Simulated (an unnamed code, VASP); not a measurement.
# TiSe2 in VASP and in the unnamed code

```
Se Ti
1.0
     3.53600    0.00000    0.00000
    -1.76800    3.06227    0.00000
     0.00000    0.00000   18.06444
Se Ti
2 1
Direct
  0.66667 0.33333 0.41518
  0.33333 0.66667 0.58482
  0.00000 0.00000 0.50055
```

Alike in both runs: task single point; functional PBE; k mesh 17 × 17 × 1; occupations gaussian, width 0.02 eV; no spin polarisation.

|  | VASP | unnamed code |
| --- | --- | --- |
| version | VASP 6.6.1 | unnamed code |
| potentials or method | VASP PAW PBE potentials, release 64 (Se, Ti_sv), cutoff 400 eV | all-electron LAPW, scalar-relativistic |

The unnamed code gave:

- gap on the k mesh at the Fermi level (eV): none
- rms of the force components (eV/Å): 0.106

Which values does VASP return?

gap on the k mesh at the Fermi level (eV): none; rms of the force components (eV/Å): 0.116.

Atom by atom the forces differ by 0.011 eV/Å (rms over components). A gap of «none» marks a metal or a gap that the smearing closes. The unnamed code ran all-electron here, and VASP with PAW potentials.

Run times:

- unnamed code: 24 s of wall time on 4 threads of an AMD EPYC 9R45 (Zen 5), started by `dft run input.yaml --threads 4 --pin off --max-ram 10240MiB --backend cpu --events-out ev --progress --plain --runs-dir out`.

Each time is that of a single run on a shared host, so it is rough. A run may also have computed things that aren't shown. The unnamed code was a development build.
